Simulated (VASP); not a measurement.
# CoO: single point with r2SCAN

The system is CoO.

```
Co O
1.0
     3.19765    0.00000    0.00000
    -1.59882    2.76924    0.00000
     0.00000    0.00000    5.22871
Co O
2 2
Direct
  0.00000 0.00000 0.00347
  0.33333 0.66667 0.50336
  0.00000 0.00000 0.37161
  0.33333 0.66667 0.87156
```

```json
{
  "Program": "VASP 6.6.1",
  "Task": "single point",
  "Functional": "r2SCAN",
  "Potentials or basis": "VASP PAW PBE potentials, release 64 (Co, O)",
  "Cutoff": "520 eV",
  "k mesh": "12 × 12 × 6",
  "Occupations": "gaussian, width 0.02 eV",
  "Spin": "no spin polarisation",
  "Dipole correction": "no",
  "Further INCAR settings": "ALGO = Normal; EDIFF = 1e-06; NBANDS = 23"
}
```

| Quantity | Value |
| --- | --- |
| Pressure | -20.0 GPa |
| Largest force | 0.095 eV/Å |
| Band gap on the k mesh | zero (bands 15 and 16 overlap by 1.39 eV) |

Forces in eV/Å, atoms in the order of the input:
```
Co   0.000  0.000 -0.095
Co   0.000  0.000 -0.093
O    0.000  0.000  0.093
O    0.000  0.000  0.095
```

Stress tensor (GPa, compression positive):
```
-22.46   0.00   0.00
  0.00 -22.46   0.00
  0.00   0.00 -15.20
```

Levels at points of the mesh, in eV from the Fermi level:
```csv
k point,band 12,band 13,band 14,band 15,band 16,band 17,band 18,band 19
"(0.00, 0.00, 0.00)",-1.16,-1.01,0.39,0.39,0.50,1.29,1.36,1.36
"(0.50, 0.00, 0.00)",-1.07,-0.99,-0.91,-0.44,-0.43,0.44,0.59,6.29
"(0.00, 0.00, 0.50)",-1.38,0.06,0.06,0.85,0.85,0.85,0.85,3.09
"(0.50, 0.00, 0.50)",-1.16,-1.01,-1.01,0.07,0.07,0.11,0.11,6.06
```

Run time: 7.5 min on 1 thread of Intel Xeon 8259CL (shared host), peak memory 0.24 GiB.

Caveat: the cell stands under tension; the PAW data sets were made with another functional, which shifts forces and pressure a little; the run has no spin polarisation; semilocal functionals often make such compounds metallic where correlation or magnetic order opens a gap, which also shifts bond lengths. With open d or f shells a metallic result of r2SCAN can be an artefact of self-interaction; +U or a hybrid may open a gap.
